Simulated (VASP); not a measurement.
# Sn2HBr3 (P-6m2) in VASP: further runs

Runs on Sn2HBr3. Level: PBE. Tasks: single point.

All numbers are computed with VASP 6.6.1; they aren't measurements. Logs are shortened: lines on timing, memory, paths and dates and some standing lists are left out, and cuts for length are marked.

### 1 The cell of the first run

It takes space group P-6m2 (No. 187, hexagonal). The conventional cell has a = 5.154 Å, b = 5.154 Å, c = 6.728 Å, α = 90.00°, β = 90.00°, γ = 120.00°. Within 4.4 Å of Sn (site symmetry 3m) lie 2 Sn at 3.35 to 3.37 Å and 3 H at 3.42 Å and 9 Br at 3.42 Å. Within 3.9 Å of H (site symmetry -6m2) lie 5 Br at 2.98 to 3.36 Å and 6 Sn at 3.42 Å. Within 3.9 Å of Br (site symmetry -6m2) lie 3 Br at 2.98 Å and 2 H at 3.36 Å and 6 Sn at 3.42 Å. Br (site symmetry -6m2) has 3 H at 2.98 Å and 2 Br at 3.36 Å and 6 Sn at 3.42 Å within 3.9 Å. Br (site symmetry -6m2) has 5 Br at 2.98 to 3.36 Å and 6 Sn at 3.42 Å within 3.9 Å.

The cell was generated, and may not be a known phase.

### 2 Single point, PBE

INCAR

```
ALGO = Normal
EDIFF = 1E-6
ENCUT = 500
GGA = PE
GGA_COMPAT = False
ISIF = 2
ISMEAR = 0
LASPH = True
LCHARG = False
LREAL = False
LWAVE = False
NBANDS = 34
NELM = 120
PREC = Accurate
SIGMA = 0.15
```

KPOINTS

```
k-points
0
Gamma
  3 3 2
```

POSCAR

```
Sn2HBr3
1.0
    5.1537731796      0.0000000032      0.0000000000
   -2.5768865926      4.4632984973      0.0000000000
    0.0000000000      0.0000000000      6.7284500556
Sn H Br
2 1 3
Direct
    0.0000000000      0.0000000000      0.2492229337
    0.0000000000      0.0000000000      0.7507770663
    0.3333333333      0.6666666667      0.0000000000
    0.3333333333      0.6666666667      0.5000000000
    0.6666666667      0.3333333333      0.0000000000
    0.6666666667      0.3333333333      0.5000000000
```

Potentials or basis: VASP PAW PBE potentials, release 64 (Sn_d, H, Br).

On the command line:

```
cat potpaw_PBE.64/Sn_d/POTCAR potpaw_PBE.64/H/POTCAR potpaw_PBE.64/Br/POTCAR > POTCAR
mpirun -np 1 vasp_std > vasp.out
```

OUTCAR:

```text
EDIFF = 1E-6
   ENCUT = 500
   GGA = PE
   ISIF = 2
   ISMEAR = 0
   LASPH = True
   LREAL = False
   NELM = 120
   PREC = Accurate

 ion  position               nearest neighbor table
   1  0.000  0.000  0.249-   2 3.35   2 3.37
   2  0.000  0.000  0.751-   1 3.35   1 3.37
   3  0.333  0.667  0.000-
   4  0.333  0.667  0.500-
   5  0.667  0.333  0.000-
   6  0.667  0.333  0.500-

  LATTYP: Found a hexagonal cell.
 ALAT       =     5.1537731796
 C/A-ratio  =     1.3055386454

  Lattice vectors:

 A1 = (   5.1537731796,   0.0000000032,   0.0000000000)
 A2 = (  -2.5768865926,   4.4632984973,   0.0000000000)
 A3 = (   0.0000000000,   0.0000000000,   6.7284500556)

Analysis of symmetry for initial positions (statically):
=====================================================================
 Subroutine PRICEL returns:
 Original cell was already a primitive cell.

 Routine SETGRP: Setting up the symmetry group for a
 hexagonal supercell.

 Subroutine GETGRP returns: Found 12 space group operations
 (whereof 12 operations were pure point group operations)
 out of a pool of 24 trial point group operations.

The static configuration has the point symmetry D_3h.

Analysis of symmetry for dynamics (positions and initial velocities):
=====================================================================
 Subroutine PRICEL returns:
 Original cell was already a primitive cell.

 Routine SETGRP: Setting up the symmetry group for a
 hexagonal supercell.

 Subroutine GETGRP returns: Found 12 space group operations
 (whereof 12 operations were pure point group operations)
 out of a pool of 24 trial point group operations.

The dynamic configuration has the point symmetry D_3h.

 Subroutine INISYM returns: Found 12 space group operations
 (whereof 12 operations are pure point group operations),
 and found     1 'primitive' translations

----------------------------------------------------------------------------------------

                                     Primitive cell

  volume of cell :     154.7734

  direct lattice vectors                    reciprocal lattice vectors
     5.153773180  0.000000003  0.000000000     0.194032598  0.112024773  0.000000000
    -2.576886593  4.463298497  0.000000000    -0.000000000  0.224049545  0.000000000
     0.000000000  0.000000000  6.728450056     0.000000000  0.000000000  0.148622638

  length of vectors
     5.153773180  5.153773180  6.728450056     0.224049545  0.224049545  0.148622638

  position of ions in fractional coordinates (direct lattice)
     0.000000000  0.000000000  0.249222934
     0.000000000  0.000000000  0.750777066
     0.333333333  0.666666667  0.000000000
     0.333333333  0.666666667  0.500000000
     0.666666667  0.333333333  0.000000000
     0.666666667  0.333333333  0.500000000

  ion indices of the primitive-cell ions
   primitive index   ion index
                 1           1
                 2           2
                 3           3
                 4           4
                 5           5
                 6           6

----------------------------------------------------------------------------------------

 KPOINTS: k-points

Automatic generation of k-mesh.
 Grid dimensions read from file:
 generate k-points for:    3    3    2

 Generating k-lattice:

  Cartesian coordinates                     Fractional coordinates (reciprocal lattice)
     0.064677533  0.037341591  0.000000000     0.333333333 -0.000000000  0.000000000
    -0.000000000  0.074683182  0.000000000     0.000000000  0.333333333  0.000000000
     0.000000000  0.000000000  0.074311319     0.000000000  0.000000000  0.500000000

  Length of vectors
     0.074683182  0.074683182  0.074311319

  Shift w.r.t. Gamma in fractional coordinates (k-lattice)
     0.000000000  0.000000000  0.000000000

 Subroutine IBZKPT returns following result:
 ===========================================

 Found      6 irreducible k-points:

 Following reciprocal coordinates:
            Coordinates               Weight
  0.000000  0.000000  0.000000      1.000000
  0.333333  0.000000  0.000000      6.000000
  0.333333  0.333333  0.000000      2.000000
  0.000000  0.000000  0.500000      1.000000
  0.333333  0.000000  0.500000      6.000000
  0.333333  0.333333  0.500000      2.000000
   k-points           NKPTS =      6   k-points in BZ     NKDIM =      6   number of bands    NBANDS=     34
   number of dos      NEDOS =    301   number of ions     NIONS =      6
   total plane-waves  NPLWV =  80000
   dimension x,y,z NGX =    40 NGY =   40 NGZ =   50
   dimension x,y,z NGXF=    80 NGYF=   80 NGZF=  100
   ions per type =               2   1   3
   NGX,Y,Z   is equivalent  to a cutoff of  12.90, 12.90, 12.35 a.u.
   NGXF,Y,Z  is equivalent  to a cutoff of  25.81, 25.81, 24.71 a.u.
 SYSTEM =  unknown system
   PREC   = accura    normal or accurate (medium, high low for compatibility)
   ISTART =      0    job   : 0-new  1-cont  2-samecut
   ICHARG =      2    charge: 1-file 2-atom 10-const
   ISPIN  =      1    spin polarized calculation?
   LNONCOLLINEAR =      F non collinear calculations
   LSORBIT =      F    spin-orbit coupling
   LASPH  =      T    aspherical Exc in radial PAW
   ENCUT  =  500.0 eV  36.75 Ry    6.06 a.u.   9.40  9.40 12.27*2*pi/ulx,y,z
   NELM   =    120;   NELMIN=  2; NELMDL= -5     # of ELM steps
   EDIFF  = 0.1E-05   stopping-criterion for ELM
   LREAL  =      F    real-space projection
   EDIFFG = 0.1E-04   stopping-criterion for IOM
   NSW    =      0    number of steps for IOM
   IBRION =     -1    ionic relax: 0-MD 1-quasi-New 2-CG
   NFREE  =      0    steps in history (QN), initial steepest desc. (CG)
   ISIF   =      2    stress and relaxation
   ISYM   =      2    0-nonsym 1-usesym 2-fastsym
   POTIM  = 0.5000    time-step for ionic-motion
   TEBEG  =    0.0;   TEEND  =   0.0 temperature during run
   PSTRESS=    0.0 pullay stress
   NELECT =      50.0000    total number of electrons
   NUPDOWN=      -1.0000    fix difference up-down
   EMIN   =  10.00;   EMAX   =-10.00  energy-range for DOS
   EFERMI =   0.00;   METHOD = LEGACY
   ISMEAR =     0;   SIGMA  =   0.15  broadening in eV -4-tet -1-fermi 0-gaus
   EFERMI_NEDOS =   21; number of points for ismear=-14 and -15
   IALGO  =     38    algorithm
   IMIX   =      4    mixing-type and parameters
     AMIX     =   0.40;   BMIX     =  1.00
     AMIX_MAG =   1.60;   BMIX_MAG =  1.00
  volume/ion in A,a.u.               =      25.80       174.08
  Fermi-wavevector in a.u.,A,eV,Ry     =   1.123309  2.122747 17.168159  1.261824
  Thomas-Fermi vector in A             =   2.259975
   LORBIT       =      0    0 simple, 1 ext, 2 COOP (PROOUT), +10 PAW based schemes
   GGA     = PE    functional components
   LHFCALC =     F    Hartree Fock is set to
   AEXX    =    0.0000 exact exchange contribution
   IVDW    =     0    specifies the selected vdW correction
   LEPSILON=     F    determine dielectric tensor
   LRPA    =     F    only Hartree local field effects (RPA)
 non-spin polarized calculation
 Gauss-broadening in eV      SIGMA  =   0.15
  energy-cutoff  :      500.00
  volume of cell :      154.77
 maximum number of plane-waves:      3960
 NGX is ok and might be reduce to    40

 number of electron      50.0000008 magnetization

 Free energy of the ion-electron system (eV)
  ---------------------------------------------------
  ext. energy  EPLUGINS =         0.00000000
  ---------------------------------------------------
  free energy    TOTEN  =       -14.38438897 eV

  energy without entropy =      -14.32702628  energy(sigma->0) =      -14.35570762

 E-fermi :   3.8770     XC(G=0):  -9.1271

 val. band max:        3.8731685038   @ k =   0.3333   0.3333   0.0000
 cond. band min:       3.9407333818   @ k =   0.3333   0.0000   0.0000
 fundamental gap:      0.0675648780
 Fermi energy:         3.8770265036

 k-point     1 :       0.0000    0.0000    0.0000
  band No.  band energies     occupation
      1     -18.5350      2.00000
      2     -18.5335      2.00000
      3     -18.5335      2.00000
      4     -18.5285      2.00000
      5     -18.5285      2.00000
      6     -18.4926      2.00000
[... 26 lines left out ...]
     33       9.7109      0.00000
     34       9.9173      0.00000

 k-point     2 :       0.3333    0.0000    0.0000
  band No.  band energies     occupation
      1     -18.5349      2.00000
      2     -18.5340      2.00000
      3     -18.5324      2.00000
      4     -18.5287      2.00000
      5     -18.5278      2.00000
      6     -18.4943      2.00000
[... 26 lines left out ...]
     33      10.9887      0.00000
     34      11.0811      0.00000

 k-point     3 :       0.3333    0.3333    0.0000
  band No.  band energies     occupation
      1     -18.5344      2.00000
      2     -18.5335      2.00000
      3     -18.5330      2.00000
      4     -18.5281      2.00000
      5     -18.5280      2.00000
      6     -18.4943      2.00000
[... 26 lines left out ...]
     33      11.2355      0.00000
     34      11.5661      0.00000

 k-point     4 :       0.0000    0.0000    0.5000
  band No.  band energies     occupation
      1     -18.5311      2.00000
      2     -18.5311      2.00000
      3     -18.5310      2.00000
      4     -18.5310      2.00000
      5     -18.4706      2.00000
      6     -18.4706      2.00000
[... 26 lines left out ...]
     33      10.2943      0.00000
     34      11.1900      0.00000

 k-point     5 :       0.3333    0.0000    0.5000
  band No.  band energies     occupation
      1     -18.5316      2.00000
      2     -18.5313      2.00000
      3     -18.5301      2.00000
      4     -18.5301      2.00000
      5     -18.4714      2.00000
      6     -18.4714      2.00000
[... 26 lines left out ...]
     33      10.7216      0.00000
     34      11.5771      0.00000

 k-point     6 :       0.3333    0.3333    0.5000
  band No.  band energies     occupation
      1     -18.5309      2.00000
      2     -18.5308      2.00000
      3     -18.5307      2.00000
      4     -18.5303      2.00000
      5     -18.4716      2.00000
      6     -18.4712      2.00000
[... 26 lines left out ...]
     33      11.9775      0.00000
     34      12.1847      0.00000

------------------------ aborting loop because EDIFF is reached ----------------------------------------

  FORCE on cell =-STRESS in cart. coord.  units (eV):
  Direction    XX          YY          ZZ          XY          YZ          ZX
  --------------------------------------------------------------------------------------
  -------------------------------------------------------------------------------------
  Total        0.3708031      0.3708031      0.4637961     -0.0000000      0.0000000      0.0000000
  in kB        3.8384654      3.8384654      4.8011069     -0.0000000      0.0000000      0.0000000
  external PRESSURE =       4.1593459 kB  Pullay stress =       0.0000000 kB

 VOLUME and BASIS-vectors are now :
 -----------------------------------------------------------------------------
  energy-cutoff  :      500.00
  volume of cell :      154.77
      direct lattice vectors                 reciprocal lattice vectors
     5.153773180  0.000000003  0.000000000     0.194032598  0.112024773  0.000000000
    -2.576886593  4.463298497  0.000000000    -0.000000000  0.224049545  0.000000000
     0.000000000  0.000000000  6.728450056     0.000000000  0.000000000  0.148622638

 POSITION                                       TOTAL-FORCE (eV/Angst)
 -----------------------------------------------------------------------------------
      0.00000      0.00000      1.67688         0.000000      0.000000     -0.036032
      0.00000      0.00000      5.05157        -0.000000      0.000000      0.036032
     -0.00000      2.97553      0.00000         0.000000     -0.000000      0.000000
     -0.00000      2.97553      3.36423        -0.000000     -0.000000      0.000000
      2.57689      1.48777      0.00000        -0.000000     -0.000000      0.000000
      2.57689      1.48777      3.36423        -0.000000     -0.000000      0.000000
 -----------------------------------------------------------------------------------
    total drift:                               -0.000000      0.000000     -0.000000

  FREE ENERGIE OF THE ION-ELECTRON SYSTEM (eV)
  ---------------------------------------------------
  free  energy   TOTEN  =       -14.3843889720 eV

  energy  without entropy=      -14.3270262762  energy(sigma->0) =      -14.35570762
```

It took 38 s on 1 thread of Intel Xeon 8481C, shared host; peak memory 0.27 GiB.

What came out:

```
Free energy            : -14.3844 eV
Pressure               : 0.4 GPa
Largest force          : 0.036 eV/Å
Band gap on the k mesh : zero (bands 25 and 26 overlap by 0.24 eV)
```

Forces in eV/Å, atoms in the order of the input:
```
Sn   0.000  0.000 -0.036
Sn   0.000  0.000  0.036
H    0.000  0.000  0.000
Br   0.000  0.000  0.000
Br   0.000  0.000  0.000
Br   0.000  0.000  0.000
```

Stress tensor (GPa, compression positive):
```
0.38 0.00 0.00
0.00 0.38 0.00
0.00 0.00 0.48
```

Caveat: the k points lie up to 0.47 Å⁻¹ apart; semilocal functionals underestimate gaps, and a narrow one can read as zero; spin-orbit coupling is left out, which moves the levels of the heavy elements.

(Continued in part 2 of 2.)

The gap in the log of VASP goes by the Fermi energy; the results here count the filled bands.